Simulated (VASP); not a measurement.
# Bi (P6_3/mmc) in VASP: a series of runs

Bi is run at these levels: PBE; tasks: single point, relaxation of cell and atoms.

Program: VASP 6.6.1. These are calculated values, not measurements. Logs are shortened: lines on timing, memory, paths and dates and some standing lists are left out, and cuts for length are marked.

### 1 The cell of the first run

The structure is hexagonal, space group P6_3/mmc (No. 194). The conventional cell has a = 4.377 Å, b = 4.377 Å, c = 4.243 Å, α = 90.00°, β = 90.00°, γ = 120.00°. Bi (site symmetry -6m2) has 14 Bi at 3.30 to 4.38 Å within 4.4 Å.

This isn't the form of Bi at room conditions, which is rhombohedral.

### 2 Single point, PBE

INCAR

```
SYSTEM = Bi
ALGO = Fast ; EDIFF = 1E-6
ENCUT = 520 ; GGA = PE
ISIF = 2 ; ISMEAR = 0
LASPH = .True. ; LCHARG = .False.
LREAL = .False. ; LWAVE = .False.
NBANDS = 22 ; NELM = 100
PREC = Accurate ; SIGMA = 0.1
```

KPOINTS

```
k-points
0
Gamma
  12 12 10
  0 0 0
```

POSCAR

```
Bi
1.0
    4.3769524054      0.0000000000      0.0000000000
   -2.1884762026      3.7905519742      0.0000000000
    0.0000000000      0.0000000000      4.2431670075
Bi
2
Direct
    0.6666666667      0.3333333333      0.2500000000
    0.3333333333      0.6666666667      0.7500000000
```

Potentials or basis: VASP PAW PBE potentials, release 64 (Bi_d).

Launch:

```sh
$ cat potpaw_PBE.64/Bi_d/POTCAR > POTCAR
$ mpirun -np 1 vasp_std > vasp.out
```

OUTCAR:

```text
SYSTEM = Bi
   EDIFF = 1E-6
   ENCUT = 520
   GGA = PE
   ISIF = 2
   ISMEAR = 0
   LASPH = .True.
   LREAL = .False.
   NELM = 100
   PREC = Accurate

 ion  position               nearest neighbor table
   1  0.667  0.333  0.250-   2 3.30   2 3.30   2 3.30   2 3.30   2 3.30   2 3.30
   2  0.333  0.667  0.750-   1 3.30   1 3.30   1 3.30   1 3.30   1 3.30   1 3.30

  LATTYP: Found a hexagonal cell.
 ALAT       =     4.3769524054
 C/A-ratio  =     0.9694341209

  Lattice vectors:

 A1 = (   4.3769524054,   0.0000000000,   0.0000000000)
 A2 = (  -2.1884762026,   3.7905519742,   0.0000000000)
 A3 = (   0.0000000000,   0.0000000000,   4.2431670075)

Analysis of symmetry for initial positions (statically):
=====================================================================
 Subroutine PRICEL returns:
 Original cell was already a primitive cell.

 Routine SETGRP: Setting up the symmetry group for a
 hexagonal supercell.

 Subroutine GETGRP returns: Found 24 space group operations
 (whereof 12 operations were pure point group operations)
 out of a pool of 24 trial point group operations.

The static configuration has the point symmetry D_3d.
 The point group associated with its full space group is D_6h.

Analysis of symmetry for dynamics (positions and initial velocities):
=====================================================================
 Subroutine PRICEL returns:
 Original cell was already a primitive cell.

 Routine SETGRP: Setting up the symmetry group for a
 hexagonal supercell.

 Subroutine GETGRP returns: Found 24 space group operations
 (whereof 12 operations were pure point group operations)
 out of a pool of 24 trial point group operations.

The dynamic configuration has the point symmetry D_3d.
 The point group associated with its full space group is D_6h.

 Subroutine INISYM returns: Found 24 space group operations
 (whereof 12 operations are pure point group operations),
 and found     1 'primitive' translations

----------------------------------------------------------------------------------------

                                     Primitive cell

  volume of cell :      70.3987

  direct lattice vectors                    reciprocal lattice vectors
     4.376952405  0.000000000  0.000000000     0.228469471  0.131906910  0.000000000
    -2.188476203  3.790551974  0.000000000     0.000000000  0.263813821  0.000000000
     0.000000000  0.000000000  4.243167008     0.000000000  0.000000000  0.235673024

  length of vectors
     4.376952405  4.376952405  4.243167008     0.263813821  0.263813821  0.235673024

  position of ions in fractional coordinates (direct lattice)
     0.666666667  0.333333333  0.250000000
     0.333333333  0.666666667  0.750000000

  ion indices of the primitive-cell ions
   primitive index   ion index
                 1           1
                 2           2

----------------------------------------------------------------------------------------

 KPOINTS: k-points

Automatic generation of k-mesh.
 Grid dimensions read from file:
 generate k-points for:   12   12   10

 Generating k-lattice:

  Cartesian coordinates                     Fractional coordinates (reciprocal lattice)
     0.019039123  0.010992243  0.000000000     0.083333333 -0.000000000  0.000000000
     0.000000000  0.021984485  0.000000000     0.000000000  0.083333333  0.000000000
     0.000000000  0.000000000  0.023567302     0.000000000  0.000000000  0.100000000

  Length of vectors
     0.021984485  0.021984485  0.023567302

  Shift w.r.t. Gamma in fractional coordinates (k-lattice)
     0.000000000  0.000000000  0.000000000

 Subroutine IBZKPT returns following result:
 ===========================================

 Found    114 irreducible k-points:

 Following reciprocal coordinates:
            Coordinates               Weight
  0.000000  0.000000  0.000000      1.000000
  0.083333  0.000000  0.000000      6.000000
  0.166667  0.000000  0.000000      6.000000
  0.250000  0.000000  0.000000      6.000000
  0.333333  0.000000  0.000000      6.000000
  0.416667 -0.000000  0.000000      6.000000
[... 16 lines left out ...]
  0.250000  0.000000  0.100000     12.000000
  0.333333  0.000000  0.100000     12.000000
 [... further k-points ...]
   k-points           NKPTS =    114   k-points in BZ     NKDIM =    114   number of bands    NBANDS=     22
   number of dos      NEDOS =    301   number of ions     NIONS =      2
   total plane-waves  NPLWV =  41472
   dimension x,y,z NGX =    36 NGY =   36 NGZ =   32
   dimension x,y,z NGXF=    72 NGYF=   72 NGZF=   64
   ions per type =               2
   NGX,Y,Z   is equivalent  to a cutoff of  13.67, 13.67, 12.54 a.u.
   NGXF,Y,Z  is equivalent  to a cutoff of  27.35, 27.35, 25.07 a.u.
 SYSTEM =  Bi
   PREC   = accura    normal or accurate (medium, high low for compatibility)
   ISTART =      0    job   : 0-new  1-cont  2-samecut
   ICHARG =      2    charge: 1-file 2-atom 10-const
   ISPIN  =      1    spin polarized calculation?
   LNONCOLLINEAR =      F non collinear calculations
   LSORBIT =      F    spin-orbit coupling
   LASPH  =      T    aspherical Exc in radial PAW
   ENCUT  =  520.0 eV  38.22 Ry    6.18 a.u.   8.14  8.14  7.89*2*pi/ulx,y,z
   NELM   =    100;   NELMIN=  2; NELMDL= -5     # of ELM steps
   EDIFF  = 0.1E-05   stopping-criterion for ELM
   LREAL  =      F    real-space projection
   EDIFFG = 0.1E-04   stopping-criterion for IOM
   NSW    =      0    number of steps for IOM
   IBRION =     -1    ionic relax: 0-MD 1-quasi-New 2-CG
   NFREE  =      0    steps in history (QN), initial steepest desc. (CG)
   ISIF   =      2    stress and relaxation
   ISYM   =      2    0-nonsym 1-usesym 2-fastsym
   POTIM  = 0.5000    time-step for ionic-motion
   TEBEG  =    0.0;   TEEND  =   0.0 temperature during run
   PSTRESS=    0.0 pullay stress
   NELECT =      30.0000    total number of electrons
   NUPDOWN=      -1.0000    fix difference up-down
   EMIN   =  10.00;   EMAX   =-10.00  energy-range for DOS
   EFERMI =   0.00;   METHOD = LEGACY
   ISMEAR =     0;   SIGMA  =   0.10  broadening in eV -4-tet -1-fermi 0-gaus
   EFERMI_NEDOS =   21; number of points for ismear=-14 and -15
   IALGO  =     68    algorithm
   IMIX   =      4    mixing-type and parameters
     AMIX     =   0.40;   BMIX     =  1.00
     AMIX_MAG =   1.60;   BMIX_MAG =  1.00
  volume/ion in A,a.u.               =      35.20       237.54
  Fermi-wavevector in a.u.,A,eV,Ry     =   1.231952  2.328052 20.649639  1.517706
  Thomas-Fermi vector in A             =   2.366741
   LORBIT       =      0    0 simple, 1 ext, 2 COOP (PROOUT), +10 PAW based schemes
   GGA     = PE    functional components
   LHFCALC =     F    Hartree Fock is set to
   AEXX    =    0.0000 exact exchange contribution
   IVDW    =     0    specifies the selected vdW correction
   LEPSILON=     F    determine dielectric tensor
   LRPA    =     F    only Hartree local field effects (RPA)
 non-spin polarized calculation
 RMM-DIIS sequential band-by-band and
 Gauss-broadening in eV      SIGMA  =   0.10
  energy-cutoff  :      520.00
  volume of cell :       70.40
 maximum number of plane-waves:      1913
 NGX is ok and might be reduce to    36
   NGX = 17   NGY = 17   NGZ = 15

 number of electron      30.0000005 magnetization

 Free energy of the ion-electron system (eV)
  ---------------------------------------------------
  ext. energy  EPLUGINS =         0.00000000
  ---------------------------------------------------
  free energy    TOTEN  =        -7.55312736 eV

  energy without entropy =       -7.54710685  energy(sigma->0) =       -7.55011711

 E-fermi :   6.3871     XC(G=0):  -9.5734

 val. band max:        6.3827168365   @ k =   0.4167  -0.0000   0.5000
 cond. band min:       6.3878389294   @ k =   0.3333   0.2500   0.0000
 fundamental gap:      0.0051220930
 Fermi energy:         6.3871310423

 k-point     1 :       0.0000    0.0000    0.0000
  band No.  band energies     occupation
      1     -16.5013      2.00000
      2     -16.5013      2.00000
      3     -16.4801      2.00000
      4     -16.3935      2.00000
      5     -16.3935      2.00000
      6     -16.3840      2.00000
[... 14 lines left out ...]
     21      15.2103      0.00000
     22      15.2104      0.00000

 k-point     2 :       0.0833    0.0000    0.0000
  band No.  band energies     occupation
      1     -16.5034      2.00000
      2     -16.4991      2.00000
      3     -16.4795      2.00000
      4     -16.4009      2.00000
      5     -16.4002      2.00000
      6     -16.3782      2.00000
[... 14 lines left out ...]
     21      14.5810      0.00000
     22      15.0894      0.00000

 k-point     3 :       0.1667    0.0000    0.0000
  band No.  band energies     occupation
      1     -16.5091      2.00000
      2     -16.4929      2.00000
      3     -16.4786      2.00000
      4     -16.4092      2.00000
      5     -16.4084      2.00000
      6     -16.3717      2.00000
[... 14 lines left out ...]
     21      14.0196      0.00000
     22      14.8913      0.00000

 k-point     4 :       0.2500    0.0000    0.0000
  band No.  band energies     occupation
      1     -16.5165      2.00000
      2     -16.4835      2.00000
      3     -16.4791      2.00000
      4     -16.4154      2.00000
      5     -16.4124      2.00000
      6     -16.3680      2.00000
[... 14 lines left out ...]
     21      14.8786      0.00000
     22      15.1420      0.00000

 k-point     5 :       0.3333    0.0000    0.0000
  band No.  band energies     occupation
      1     -16.5235      2.00000
      2     -16.4817      2.00000
      3     -16.4727      2.00000
      4     -16.4194      2.00000
      5     -16.4113      2.00000
      6     -16.3670      2.00000
[... 417 lines left out ...]
 k-point    22 :       0.1667    0.0000    0.1000
  band No.  band energies     occupation
      1     -16.5122      2.00000
      2     -16.4985      2.00000
      3     -16.4726      2.00000
      4     -16.4104      2.00000
      5     -16.4027      2.00000
      6     -16.3773      2.00000
[... 14 lines left out ...]
     21      14.3711      0.00000
     22      14.4050      0.00000

 k-point    23 :       0.2500    0.0000    0.1000
  band No.  band energies     occupation
      1     -16.5173      2.00000
      2     -16.4910      2.00000
      3     -16.4694      2.00000
      4     -16.4154      2.00000
      5     -16.4055      2.00000
      6     -16.3745      2.00000
[... 14 lines left out ...]
     21      14.4549      0.00000
     22      14.8524      0.00000

 k-point    24 :       0.3333    0.0000    0.1000
  band No.  band energies     occupation
      1     -16.5220      2.00000
      2     -16.4850      2.00000
      3     -16.4641      2.00000
      4     -16.4195      2.00000
      5     -16.4079      2.00000
      6     -16.3692      2.00000
[... 14 lines left out ...]
     21      14.3501      0.00000
     22      14.9129      0.00000

 [... further k-points ...]
[... 5 lines left out ...]
  --------------------------------------------------------------------------------------
  -------------------------------------------------------------------------------------
  Total       -0.0626490     -0.0626490     -0.0164995     -0.0000000     -0.0000000      0.0000000
  in kB       -1.4258057     -1.4258057     -0.3755060     -0.0000000     -0.0000000      0.0000000
  external PRESSURE =      -1.0757058 kB  Pullay stress =       0.0000000 kB

 VOLUME and BASIS-vectors are now :
 -----------------------------------------------------------------------------
  energy-cutoff  :      520.00
  volume of cell :       70.40
      direct lattice vectors                 reciprocal lattice vectors
     4.376952405  0.000000000  0.000000000     0.228469471  0.131906910  0.000000000
    -2.188476203  3.790551974  0.000000000     0.000000000  0.263813821  0.000000000
     0.000000000  0.000000000  4.243167008     0.000000000  0.000000000  0.235673024

 POSITION                                       TOTAL-FORCE (eV/Angst)
 -----------------------------------------------------------------------------------
      2.18848      1.26352      1.06079        -0.000000      0.000000      0.000000
     -0.00000      2.52703      3.18238         0.000000     -0.000000      0.000000
 -----------------------------------------------------------------------------------
    total drift:                                0.000000     -0.000000      0.000000

  FREE ENERGIE OF THE ION-ELECTRON SYSTEM (eV)
  ---------------------------------------------------
  free  energy   TOTEN  =        -7.5531273645 eV

  energy  without entropy=       -7.5471068492  energy(sigma->0) =       -7.55011711
```

Run time: 2.7 min. Hardware: 1 thread of Oxide Virtual Turin-like, shared host; peak memory 0.25 GiB.

Results:

- Free energy: -7.5531 eV
- Pressure: -0.1 GPa
- Band gap on the k mesh: zero (bands 15 and 16 overlap by 2.62 eV)

Caveat: spin-orbit coupling is left out, which moves the levels of the heavy elements.

### 3 Relaxation of cell and atoms, PBE

INCAR

```
  ALGO = Fast
  EDIFF = 1E-6
  EDIFFG = -0.01
  ENCUT = 600
  GGA = PE
  IBRION = 2
  ISIF = 3
  ISMEAR = 0
  LASPH = True
  LCHARG = False
  LREAL = False
  LWAVE = False
  NELM = 100
  NSW = 80
  PREC = Accurate
  SIGMA = 0.1
```

KPOINTS

```
k-points
0
Gamma
  12 12 10
```

POSCAR

```
Bi
1.0
    4.3863461386     -0.0000000001      0.0000000000
   -2.1931730693      3.7986871859      0.0000000000
    0.0000000000      0.0000000000      4.2236427836
Bi
2
Direct
    0.6666666667      0.3333333333      0.2500000000
    0.3333333333      0.6666666667      0.7500000000
```

Potentials or basis: VASP PAW PBE potentials, release 64 (Bi_d).

Launch:

```sh
$ cat potpaw_PBE.64/Bi_d/POTCAR > POTCAR
$ mpirun -np 1 vasp_std > vasp.out
```

It took 8.2 min on 1 thread of Oxide Virtual Turin-like, shared host; peak memory 0.27 GiB.

The run converged. Its results:

| Quantity | Value |
| --- | --- |
| Free energy | -7.5532 eV |
| Relaxed volume | 35.17 Å³/atom |
| Relaxed cell | a = 4.371 Å, b = 4.371 Å, c = 4.251 Å, α = 90.00°, β = 90.00°, γ = 120.00° |
| Space group after relaxing (to 0.1 Å) | P6_3/mmc (No. 194) |
| Energy gained by relaxing | 0.3 meV/atom |
| Ionic steps | 4 |
| Pressure after relaxing | 0.0 GPa |
| Band gap on the k mesh | zero (bands 15 and 16 overlap by 2.64 eV) |

The path:
```csv
step,energy change (eV),largest force (eV/Å),pressure (GPa),volume (Å³)
1,0.0000,0.0000,0.04,70.38
2,-0.0003,0.0000,-0.05,70.47
3,-0.0003,0.0000,-0.15,70.55
4,-0.0005,0.0000,-0.04,70.34
```

Final structure:
```xyz
2
Lattice="4.3710 0.0000 0.0000 -2.1855 3.7854 0.0000 0.0000 0.0000 4.2510" Properties=species:S:1:pos:R:3 pbc="T T T"
Bi    2.1855    1.2618    1.0627
Bi    0.0000    2.5236    3.1882
```

Levels at points of the mesh, in eV from the Fermi level:
```csv
k point,band 11,band 12,band 13,band 14,band 15,band 16,band 17,band 18,band 19
"(0.00, 0.00, 0.00)",-13.03,-7.92,-2.32,-0.91,-0.91,2.16,2.16,3.73,4.89
"(0.50, 0.00, 0.00)",-11.53,-10.07,-2.42,-2.41,-0.46,1.19,1.51,3.89,4.34
"(0.00, 0.00, 0.50)",-11.12,-11.12,0.09,0.09,0.87,0.87,0.87,0.87,6.93
"(0.50, 0.00, 0.50)",-10.32,-10.32,-4.23,-4.23,-0.05,-0.05,2.08,2.08,9.21
```

Caveat: spin-orbit coupling is left out, which moves the levels of the heavy elements.
